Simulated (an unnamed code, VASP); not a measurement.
**Two plane-wave programs on CuO**

```
CELL_PARAMETERS angstrom
2.08721 -2.07606 0.16528
2.08721 2.07606 0.16528
-0.41249 0.00000 5.20160
ATOMIC_POSITIONS crystal
Cu 0.00000 0.50000 0.00000
Cu 0.50000 0.00000 0.50000
O 0.50004 0.49996 0.25000
O 0.49996 0.50004 0.75000
```

Alike in both runs: task single point; functional PBE; k mesh 5 × 5 × 3; occupations gaussian, width 0.05 eV; collinear spin; Hubbard terms Cu d U = 4.0 eV.

|  | VASP | unnamed code |
| --- | --- | --- |
| version | VASP 6.6.1 | unnamed code |
| potentials or method | VASP PAW PBE potentials, release 64 (Cu, O) | scalar-relativistic, plane waves, PAW |
| plane-wave cutoff (eV) | 600 | 420 |
| valence electrons in the cell | 34 | 50 |

```csv
,VASP,unnamed code,unnamed code less VASP
gap on the k mesh at the Fermi level (eV),0.57,0.28,-0.287
least direct gap on the mesh (eV),0.83,0.51,-0.316
pressure (GPa),-3.2,-0.4,+2.84
"traceless stress, the component that is largest in VASP (GPa)",-0.07,0.39,+0.462
net moment per atom (μB),0.00,0.00,0.000
size of the moment on the site where the two differ most (μB),0.58,0.54,-0.032
```

Site moments also hang on the region over which each program counts them. The programs project onto different local orbitals, so the same U acts differently, and such runs can settle in different states. VASP's potentials hold 34 valence electrons a cell and the unnamed code's 50, so a difference there can come from the potentials and not from the codes.

The k mesh is coarse, so the values compare programs but aren't converged.

Cost of the runs:

- unnamed code: 11 s of wall time on 2 threads of an Intel Xeon at 2.7 GHz, started by `dft run input.yaml --threads 2 --pin off --max-ram 5120MiB --backend cpu --events-out ev --progress --plain --runs-dir out`.

Each time is that of a single run on a shared host, so it is rough. A time includes anything else that the run computed. The unnamed code was a development build. These times show the scale of the cost.
